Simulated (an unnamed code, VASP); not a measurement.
# Cr in VASP and in the unnamed code

Contents of INCAR:

```
ALGO = Normal
EDIFF = 1E-6
ENCUT = 500
GGA = PE
GGA_COMPAT = False
ISIF = 2
ISMEAR = 0
LASPH = True
LCHARG = True
LMAXMIX = 4
LORBIT = 11
LORBMOM = True
LREAL = False
LSORBIT = True
LVHAR = True
LWAVE = False
MAGMOM = 0 0 0.05
NBANDS = 23
NELM = 200
PREC = Accurate
SIGMA = 0.05
```

KPOINTS

```
k-points
0
Gamma
  20 20 20
```

POSCAR

```
Cr
1.0
    0.0000000000      1.8107819888      1.8107819888
    1.8107819888      0.0000000000      1.8107819888
    1.8107819888      1.8107819888      0.0000000000
Cr
1
Direct
    0.0000000000      0.0000000000      0.0000000000
```

Input for the unnamed code:

```yaml
crystal:
  lattice:
    - [0.0, 1.8107819888, 1.8107819888]
    - [1.8107819888, 0.0, 1.8107819888]
    - [1.8107819888, 1.8107819888, 0.0]
  atoms:
    - { symbol: Cr, position: [0.0, 0.0, 0.0], spin: 0.05, spin_axis: [0.0, 0.0, 1.0] }
basis:
  ecutwfc: 420
  ecutrho_ratio: 4
kpoints:
  mp_grid: { grid: [20, 20, 20] }
hamiltonian:
  xc: pbe
scf:
  occupations: { method: gaussian, width: 0.05 }
output:
  forces: true
  stress: true
  eigenvalues: true
  populations: true
magnetization:
  noncollinear: true
  spin_orbit: true
```

Alike in both runs: task single point; functional PBE; k mesh 20 × 20 × 20; occupations gaussian, width 0.05 eV; non-collinear spin, spin-orbit coupling.

```csv
,VASP,unnamed code
version,VASP 6.6.1,unnamed code
potentials or method,"VASP PAW PBE potentials, release 64 (Cr_pv)","plane waves, PAW"
plane-wave cutoff (eV),500,420
valence electrons in the cell,12,14
```

```csv
,VASP,unnamed code,unnamed code less VASP
pressure (GPa),-0.6,0.0,+0.59
net moment per atom (μB),0.00,0.00,-0.001
```

With one functional, cell and mesh, what is left measures potentials, basis and numerics. VASP's potentials hold 12 valence electrons a cell and the unnamed code's 14, so a difference there can come from the potentials and not from the codes. The unnamed code's warnings: seeded moment not kept, stress scf threshold loose.
